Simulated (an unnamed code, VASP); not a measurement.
## Zn5Cd2Te in VASP and in the unnamed code

```xyz
8
Lattice="4.5500 0.0000 0.0000 -2.2750 3.9404 0.0000 0.0000 0.0000 8.3000" Properties=species:S:1:pos:R:3 pbc="T T T"
Zn    1.5167    2.6269    3.2370
Zn   -0.7583    1.3135    3.2370
Zn    1.5167    0.0000    3.2370
Zn    0.0000    0.0000    5.6440
Zn    2.2750    1.3135    0.8300
Cd    2.2750    1.3135    5.6440
Cd    0.0000    2.6269    5.6440
Te    0.0000    0.0000    0.0000
```

Alike in both runs: task relaxation of cell and atoms; functional PBE; k mesh 4 × 4 × 2; occupations gaussian, width 0.2 eV; no spin polarisation.

|  | VASP | unnamed code |
| --- | --- | --- |
| version | VASP 6.6.1 | unnamed code |
| potentials or method | VASP PAW PBE potentials, release 64 (Zn, Cd, Te), cutoff 600 eV | scalar-relativistic, plane waves, PAW |
| valence electrons in the cell | 90 | 116 |

The unnamed code gave:

| Quantity | Value |
| --- | --- |
| gap on the k mesh at the Fermi level, each at its own relaxed structure (eV) | none |
| relaxed volume (Å³/atom) | 22.19 |
| relaxed length of the cell vector where the two differ most in proportion (Å) | 4.732 |

Problem. What did VASP give for the same quantities?

Solution. gap on the k mesh at the Fermi level, each at its own relaxed structure (eV): none; relaxed volume (Å³/atom): 22.38; relaxed length of the cell vector where the two differ most in proportion (Å): 4.748.

A gap of «none» marks a metal or a gap that the smearing closes. VASP's potentials hold 90 valence electrons a cell and the unnamed code's 116, so a difference there can come from the potentials and not from the codes.

The k mesh is coarse, so the values compare programs but aren't converged. Spin-orbit coupling is off throughout. Noted on VASP's run: the volume moved by over 15 %.

Run times:

|  | VASP | unnamed code |
| --- | --- | --- |
| wall time | not given | 42 s |
| run on | 1 core | 1 thread |
| processor | Intel Xeon 8259CL | Intel Xeon 6975P-C (Granite Rapids) |
| launch command | `mpirun -np 1 vasp_std > vasp.out` | `dft run input.yaml --threads 1 --pin off --max-ram 2560MiB --backend cpu --events-out ev --progress --plain --runs-dir out` |

Each time is that of a single run on a host shared with other jobs, which can slow it. The unnamed code's time covers its whole relaxation, of 10 steps. The unnamed code was a development build.
